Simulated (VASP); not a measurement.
Here is a VASP 6.6.1 calculation.

File INCAR:

```
SYSTEM = TePb
ALGO = Normal
EDIFF = 1E-6
ENCUT = 500
GGA = PE
GGA_COMPAT = .False.
ISIF = 2
ISMEAR = 0
IVDW = 12
LASPH = .True.
LCHARG = .True.
LELF = .True.
LREAL = .False.
LVHAR = .True.
LWAVE = .False.
NBANDS = 17
NELM = 120
PREC = Accurate
SIGMA = 0.05
```

Contents of KPOINTS:

```
k-points
0
Gamma
  10 10 10
  0 0 0
```

The input POSCAR:

```
TePb
1.0
    0.0000000000      3.1915766077      3.1915766077
    3.1915766077      0.0000000000      3.1915766077
    3.1915766077      3.1915766077      0.0000000000
Te Pb
1 1
Direct
    0.5000000000      0.5000000000      0.5000000000
    0.0000000000      0.0000000000      0.0000000000
```

Potentials or basis: VASP PAW PBE potentials, release 64 (Te, Pb_d).

Command:

```sh
$ cat potpaw_PBE.64/Te/POTCAR potpaw_PBE.64/Pb_d/POTCAR > POTCAR
$ mpirun -np 1 vasp_std > vasp.out
```

Question: Predict the pressure.

Answer: 1.8 GPa.

Question: Predict the band gap on the k mesh.

Answer: 0.65 eV.

Question: Predict the dispersion energy per atom.

Answer: -0.418 eV.

Caveat: spin-orbit coupling is left out, which moves the levels of the heavy elements. A k mesh can miss the band edges.

Run time: the PBE+D3(BJ) single point behind this (2 atoms in its input) took 59 s of wall time on one MPI rank of Intel Xeon 8481C. The host was shared, so the time is rough.
